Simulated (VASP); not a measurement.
# Y (Fd-3m) in VASP: notebook, part 2 of 2

VASP 6.6.1. Earlier steps stand in the parts before.

### Step 3. Relaxation of cell and atoms, PBE

This run uses another cell than the first one, of 41.17 Å³/atom.

INCAR reads:

```
PREC = Accurate
ENCUT = 500
EDIFF = 1E-7
ISMEAR = -1
SIGMA = 0.1
LREAL = F
LASPH = T
NELM = 120
ALGO = Normal
ISIF = 3
LWAVE = F
LCHARG = F
GGA = PE
IBRION = 2
NSW = 60
EDIFFG = -0.005
GGA_COMPAT = F
NELMIN = 4
```

KPOINTS reads:

```
regular mesh
0
Gamma
  11 11 11
```

POSCAR reads:

```
Y
1.0
    0.0000000000      3.4531162769      3.4531162769
    3.4531162769      0.0000000000      3.4531162769
    3.4531162769      3.4531162769      0.0000000000
Y
2
Direct
   -0.1250000000     -0.1250000000     -0.1250000000
    0.1250000000      0.1250000000      0.1250000000
```

Potentials or basis: VASP PAW PBE potentials, release 64 (Y_sv).

On the command line:

```sh
cat potpaw_PBE.64/Y_sv/POTCAR > POTCAR
mpirun -np 1 vasp_std > vasp.out
```

OUTCAR:

```text
PREC = Accurate
   ENCUT = 500
   EDIFF = 1E-7
   ISMEAR = -1
   LREAL = F
   LASPH = T
   NELM = 120
   ISIF = 3
   GGA = PE
   IBRION = 2
   NSW = 60
   EDIFFG = -0.005
   NELMIN = 4

 ion  position               nearest neighbor table
   1  0.875  0.875  0.875-   2 2.99   2 2.99   2 2.99   2 2.99
   2  0.125  0.125  0.125-   1 2.99   1 2.99   1 2.99   1 2.99

  LATTYP: Found a face centered cubic cell.
 ALAT       =     6.9062325538

  Lattice vectors:

 A1 = (   0.0000000000,   3.4531162769,   3.4531162769)
 A2 = (   3.4531162769,   0.0000000000,   3.4531162769)
 A3 = (   3.4531162769,   3.4531162769,   0.0000000000)

Analysis of symmetry for initial positions (statically):
=====================================================================
 Subroutine PRICEL returns:
 Original cell was already a primitive cell.

 Routine SETGRP: Setting up the symmetry group for a
 face centered cubic supercell.

 Subroutine GETGRP returns: Found 48 space group operations
 (whereof 12 operations were pure point group operations)
 out of a pool of 48 trial point group operations.

The static configuration has the point symmetry D_3d.
 The point group associated with its full space group is O_h .

Analysis of symmetry for dynamics (positions and initial velocities):
=====================================================================
 Subroutine PRICEL returns:
 Original cell was already a primitive cell.

 Routine SETGRP: Setting up the symmetry group for a
 face centered cubic supercell.

 Subroutine GETGRP returns: Found 48 space group operations
 (whereof 12 operations were pure point group operations)
 out of a pool of 48 trial point group operations.

The dynamic configuration has the point symmetry D_3d.
 The point group associated with its full space group is O_h .

 Subroutine INISYM returns: Found 48 space group operations
 (whereof 12 operations are pure point group operations),
 and found     1 'primitive' translations

----------------------------------------------------------------------------------------

                                     Primitive cell

  volume of cell :      82.3500

  direct lattice vectors                    reciprocal lattice vectors
     0.000000000  3.453116277  3.453116277    -0.144796746  0.144796746  0.144796746
     3.453116277  0.000000000  3.453116277     0.144796746 -0.144796746  0.144796746
     3.453116277  3.453116277  0.000000000     0.144796746  0.144796746 -0.144796746

  length of vectors
     4.883443871  4.883443871  4.883443871     0.250795321  0.250795321  0.250795321

  position of ions in fractional coordinates (direct lattice)
     0.875000000  0.875000000  0.875000000
     0.125000000  0.125000000  0.125000000

  ion indices of the primitive-cell ions
   primitive index   ion index
                 1           1
                 2           2

----------------------------------------------------------------------------------------

 KPOINTS: regular mesh

Automatic generation of k-mesh.
 Grid dimensions read from file:
 generate k-points for:   11   11   11

 Generating k-lattice:

  Cartesian coordinates                     Fractional coordinates (reciprocal lattice)
    -0.013163341  0.013163341  0.013163341     0.090909091  0.000000000  0.000000000
[... 54 lines left out ...]
   LNONCOLLINEAR =      F non collinear calculations
   LSORBIT =      F    spin-orbit coupling
   LASPH  =      T    aspherical Exc in radial PAW
   ENCUT  =  500.0 eV  36.75 Ry    6.06 a.u.   8.90  8.90  8.90*2*pi/ulx,y,z
   NELM   =    120;   NELMIN=  4; NELMDL= -5     # of ELM steps
   EDIFF  = 0.1E-06   stopping-criterion for ELM
   LREAL  =      F    real-space projection
   EDIFFG = -.5E-02   stopping-criterion for IOM
   NSW    =     60    number of steps for IOM
   IBRION =      2    ionic relax: 0-MD 1-quasi-New 2-CG
   NFREE  =      1    steps in history (QN), initial steepest desc. (CG)
   ISIF   =      3    stress and relaxation
   ISYM   =      2    0-nonsym 1-usesym 2-fastsym
   POTIM  = 0.5000    time-step for ionic-motion
   TEBEG  =    0.0;   TEEND  =   0.0 temperature during run
   PSTRESS=    0.0 pullay stress
   NELECT =      22.0000    total number of electrons
   NUPDOWN=      -1.0000    fix difference up-down
   EMIN   =  10.00;   EMAX   =-10.00  energy-range for DOS
   EFERMI =   0.00;   METHOD = LEGACY
   ISMEAR =    -1;   SIGMA  =   0.10  broadening in eV -4-tet -1-fermi 0-gaus
   EFERMI_NEDOS =   21; number of points for ismear=-14 and -15
   IALGO  =     38    algorithm
   IMIX   =      4    mixing-type and parameters
     AMIX     =   0.40;   BMIX     =  1.00
     AMIX_MAG =   1.60;   BMIX_MAG =  1.00
  volume/ion in A,a.u.               =      41.17       277.86
  Fermi-wavevector in a.u.,A,eV,Ry     =   1.054374  1.992477 15.125647  1.111704
  Thomas-Fermi vector in A             =   2.189531
   LORBIT       =      0    0 simple, 1 ext, 2 COOP (PROOUT), +10 PAW based schemes
   GGA     = PE    functional components
   LHFCALC =     F    Hartree Fock is set to
   AEXX    =    0.0000 exact exchange contribution
   IVDW    =     0    specifies the selected vdW correction
   LEPSILON=     F    determine dielectric tensor
   LRPA    =     F    only Hartree local field effects (RPA)
 conjugate gradient relaxation of ions
 non-spin polarized calculation
  energy-cutoff  :      500.00
  volume of cell :       82.35
 maximum number of plane-waves:      2114
   NGX = 17   NGY = 17   NGZ = 17

--------------------------------------- Ionic step        1  -------------------------------------------

 number of electron      22.0000001 magnetization

 Free energy of the ion-electron system (eV)
  ---------------------------------------------------
  ext. energy  EPLUGINS =         0.00000000
  ---------------------------------------------------
  free energy    TOTEN  =        -8.95985298 eV

  energy without entropy =       -8.82886825  energy(sigma->0) =       -8.89436062

------------------------ aborting loop because EDIFF is reached ----------------------------------------

  FORCE on cell =-STRESS in cart. coord.  units (eV):
  Direction    XX          YY          ZZ          XY          YZ          ZX
  --------------------------------------------------------------------------------------
  -------------------------------------------------------------------------------------
  Total        0.4691456      0.4691456      0.4691456      0.0000000      0.0000000     -0.0000000
  in kB        9.1275586      9.1275586      9.1275586      0.0000000      0.0000000     -0.0000000
  external PRESSURE =       9.1275586 kB  Pullay stress =       0.0000000 kB
[... 95 lines left out ...]
--------------------------------------- Ionic step        4  -------------------------------------------

 number of electron      22.0000000 magnetization

 Free energy of the ion-electron system (eV)
  ---------------------------------------------------
  ext. energy  EPLUGINS =         0.00000000
  ---------------------------------------------------
  free energy    TOTEN  =        -8.97803254 eV

  energy without entropy =       -8.82542122  energy(sigma->0) =       -8.90172688

 E-fermi :   1.2659     XC(G=0):  -8.0935

 val. band max:        1.2653381904   @ k =   0.3636   0.2727   0.0000
 cond. band min:       1.2714870697   @ k =  -0.3636   0.4545   0.1818
 fundamental gap:      0.0061488793
 Fermi energy:         1.2659257588

 k-point     1 :       0.0000    0.0000    0.0000
  band No.  band energies     occupation
      1     -42.0657      2.00000
      2     -41.8138      2.00000
      3     -22.2446      2.00000
      4     -22.2446      2.00000
      5     -22.2446      2.00000
      6     -21.6857      2.00000
      7     -21.6857      2.00000
      8     -21.6857      2.00000
      9      -2.3587      2.00000
     10       1.2563      1.04813
     11       1.2563      1.04813
     12       1.7009      0.02550
     13       1.7009      0.02550
     14       1.7009      0.02550
[... 401 lines left out ...]
      2     -41.8511      2.00000
      3     -22.3217      2.00000
      4     -22.2813      2.00000
      5     -22.2044      2.00000
      6     -21.7311      2.00000
      7     -21.6468      2.00000
      8     -21.6075      2.00000
      9      -1.4197      2.00000
     10       0.9108      1.94420
     11       1.1416      1.55235
     12       1.5172      0.14998
     13       1.8057      0.00902
     14       2.2919      0.00007
     15       2.3855      0.00003

 [... further k-points ...]

------------------------ aborting loop because EDIFF is reached ----------------------------------------

  FORCE on cell =-STRESS in cart. coord.  units (eV):
  Direction    XX          YY          ZZ          XY          YZ          ZX
  --------------------------------------------------------------------------------------
  -------------------------------------------------------------------------------------
  Total        0.0076296      0.0076296      0.0076296     -0.0000000      0.0000000      0.0000000
  in kB        0.1365446      0.1365446      0.1365446     -0.0000000      0.0000000      0.0000000
  external PRESSURE =       0.1365446 kB  Pullay stress =       0.0000000 kB
[... 17 lines left out ...]
  FREE ENERGIE OF THE ION-ELECTRON SYSTEM (eV)
  ---------------------------------------------------
  free  energy   TOTEN  =        -8.9780325449 eV

  energy  without entropy=       -8.8254212196  energy(sigma->0) =       -8.90172688

 reached required accuracy - stopping structural energy minimisation
```

OSZICAR:

```text
N       E                     dE             d eps       ncg     rms          rms(c)
DAV:   1     0.922604346252E+02    0.92260E+02   -0.11235E+04  1696   0.131E+03
DAV:   2    -0.125452791244E+01   -0.93515E+02   -0.92700E+02  2158   0.279E+02
DAV:   3    -0.900997122256E+01   -0.77554E+01   -0.75564E+01  3315   0.468E+01
[... 47 lines left out ...]
DAV:   6    -0.897802971479E+01   -0.28980E-03   -0.61483E-04  2720   0.125E-01    0.191E-02
DAV:   7    -0.897803290997E+01   -0.31952E-05   -0.15296E-05  2256   0.271E-02    0.108E-02
DAV:   8    -0.897803299943E+01   -0.89455E-07   -0.19007E-06  2750   0.731E-03    0.389E-03
DAV:   9    -0.897803258564E+01    0.41379E-06   -0.10040E-06  2435   0.381E-03    0.693E-04
DAV:  10    -0.897803254489E+01    0.40749E-07   -0.44436E-08   903   0.158E-03
   4 F= -.89780325E+01 E0= -.89017269E+01  d E =-.181796E-01
```

It took 4.2 min on 1 thread of Intel Xeon (Emerald Rapids), shared host; peak memory 0.25 GiB.

What came out:

- Free energy: -8.9780 eV
- Relaxed volume: 44.76 Å³/atom
- Relaxed cell: a = 5.021 Å, b = 5.021 Å, c = 5.021 Å, α = 60.00°, β = 60.00°, γ = 60.00°
- Space group after relaxing (to 0.1 Å): Fd-3m (No. 227)
- Energy gained by relaxing: 9.1 meV/atom
- Ionic steps: 4
- Pressure after relaxing: 0.0 GPa
- Band gap on the k mesh: zero (bands 11 and 12 overlap by 0.55 eV)

Step by step:
| step | energy change (eV) | largest force (eV/Å) | pressure (GPa) | volume (Å³) |
| --- | --- | --- | --- | --- |
| 1 | 0.0000 | 0.0000 | 0.91 | 82.35 |
| 2 | -0.0121 | 0.0000 | 0.48 | 85.18 |
| 3 | -0.0179 | 0.0000 | 0.10 | 88.58 |
| 4 | -0.0182 | 0.0000 | 0.01 | 89.52 |

Final structure:
```
CELL_PARAMETERS angstrom
0.00000 3.55061 3.55061
3.55061 0.00000 3.55061
3.55061 3.55061 0.00000
ATOMIC_POSITIONS crystal
Y 0.87500 0.87500 0.87500
Y 0.12500 0.12500 0.12500
```

### Step 4. Single point, PBE (41.07 Å³/atom)

This run uses another cell than the first one, of 41.07 Å³/atom.

INCAR reads:

```
PREC = Accurate
ENCUT = 520
EDIFF = 1E-6
ISMEAR = -1
SIGMA = 0.1
LREAL = False
LASPH = True
NELM = 100
ALGO = Normal
ISIF = 2
LWAVE = False
LCHARG = False
GGA = PE
NBANDS = 18
```

KPOINTS is that of step 3.

POSCAR reads:

```
Y
1.0
    0.0000000000      3.4500413016      3.4500413016
    3.4500413016      0.0000000000      3.4500413016
    3.4500413016      3.4500413016      0.0000000000
Y
2
Direct
   -0.1250000000     -0.1250000000     -0.1250000000
    0.1250000000      0.1250000000      0.1250000000
```

On the command line:

```sh
cat potpaw_PBE.64/Y_sv/POTCAR > POTCAR
mpirun -np 1 vasp_std > vasp.out
```

Run time: 76 s. Hardware: 1 thread of Intel Xeon 8481C, shared host; peak memory 0.26 GiB.

It converged, with:

- Free energy: -8.9586 eV
- Pressure: 0.9 GPa
- Band gap on the k mesh: zero (bands 11 and 12 overlap by 0.67 eV)

Levels at points of the mesh, in eV from the Fermi level:
```
           k point  band 7  band 8  band 9  band 10  band 11  band 12  band 13  band 14  band 15  band 16
(0.00, 0.00, 0.00)  -22.77  -22.77   -3.69    -0.08    -0.08     0.52     0.52     0.52     2.13     2.13
```

### Step 5. The runs side by side

```csv
task,cell,cutoff (eV),gap on the mesh (eV),pressure (GPa)
single point,"a = 3.844 Å, angles 60.0°, 2 atoms",500,none,42.0
relaxation of cell and atoms,"relaxed from a = 4.883 Å, angles 60.0°, 2 atoms",500,none,0.0
single point,"a = 4.879 Å, angles 60.0°, 2 atoms",520,none,0.9
```

Alike in all rows: level PBE; potentials or basis VASP PAW PBE potentials, release 64 (Y_sv); no spin polarisation; k mesh 11 × 11 × 11; smearing fermi-dirac 0.1 eV.

Caveats: the cell stands under pressure (at least some runs).

Absolute energies hang on the potentials; compare differences alone.

The gap in the log of VASP goes by the Fermi energy; the results here count the filled bands.